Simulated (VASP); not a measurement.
Input of a VASP 6.6.1 run:

Contents of INCAR:

```
PREC = Accurate ; ENCUT = 500
EDIFF = 1E-6 ; ISMEAR = 0
SIGMA = 0.05 ; LREAL = False
LASPH = True ; NELM = 120
ALGO = Normal ; ISIF = 2
LWAVE = False ; LCHARG = True
LELF = True ; LVHAR = True
NBANDS = 16 ; GGA_COMPAT = False
```

File KPOINTS:

```
regular mesh
0
Gamma
  8 8 8
```

The input POSCAR:

```
GaP
1.0
    0.0000000000      2.8070075000      2.7252500000
    2.7252500000      0.0000000000      2.7252500000
    2.7252500000      2.8070075000      0.0000000000
Ga P
1 1
Direct
    0.0000000000      0.0000000000      0.0000000000
    0.7500000000      0.7500000000      0.7500000000
```

Potentials or basis: VASP PAW LDA potentials, release 64 (Ga_d, P).

Run with:

```sh
$ cat potpaw_LDA.64/Ga_d/POTCAR potpaw_LDA.64/P/POTCAR > POTCAR
$ mpirun -np 1 vasp_std > vasp.out
```

(1) Estimate the pressure.

(2) Estimate the band gap on the k mesh.

Results:

(1) -4.8 GPa.

(2) 1.33 eV.

Caveat: the cell stands under tension.

The LDA single point behind this (2 atoms in its input) took 32 s (wall time) on one MPI rank of Intel Xeon Platinum 8375C (Ice Lake). The host was shared, so the time is rough.
